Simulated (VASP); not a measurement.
ScNb2O3, 6 atoms in the cell. Symmetry: R-3m, No. 166, trigonal system. Conventional cell: a = 4.843 Å, b = 4.843 Å, c = 11.968 Å, α = 90.00°, β = 90.00°, γ = 120.00°. Sc (site symmetry -3m) has 6 O at 2.44 Å and 6 Nb at 2.85 Å within 3.2 Å. Within 3.7 Å of Nb (site symmetry 3m) lie 9 O at 2.83 to 2.89 Å and 3 Sc at 2.85 Å and 4 Nb at 2.93 to 2.99 Å. Within 3.2 Å of O (site symmetry 2/m) lie 4 O at 2.42 Å and 2 Sc at 2.44 Å and 6 Nb at 2.83 to 2.89 Å. The cell was generated, and may not be a known phase.

- Program: VASP 6.6.1
- Task: single point
- Functional: PBE
- Potentials or basis: VASP PAW PBE potentials, release 64 (Sc_sv, Nb_sv, O)
- Cutoff: 520 eV
- k mesh: 6 × 6 × 6
- Occupations: gaussian, width 0.1 eV
- Spin: collinear spin, ferromagnetic start
- Starting moments: [0.0, 0.03, 0.03, 0.4, 0.4, 0.4] μB
- Dipole correction: no
- Further INCAR settings: ALGO = Normal; EDIFF = 1e-06; NBANDS = 40

Potentials or basis: VASP PAW PBE potentials, release 64 (Sc_sv, Nb_sv, O).

Run with:

```console
$ cat potpaw_PBE.64/Sc_sv/POTCAR potpaw_PBE.64/Nb_sv/POTCAR potpaw_PBE.64/O/POTCAR > POTCAR
$ mpirun -np 1 vasp_std > vasp.out
```

Hardware: 1 thread of AMD EPYC 9R14 (Zen 4), on a shared host.

Q: Estimate the wall time of this run.

A: It took 3.2 min on 1 thread of AMD EPYC 9R14 (Zen 4), with other jobs on the host, peak memory 0.31 GiB. Counts: scf iterations 18, k points 32.
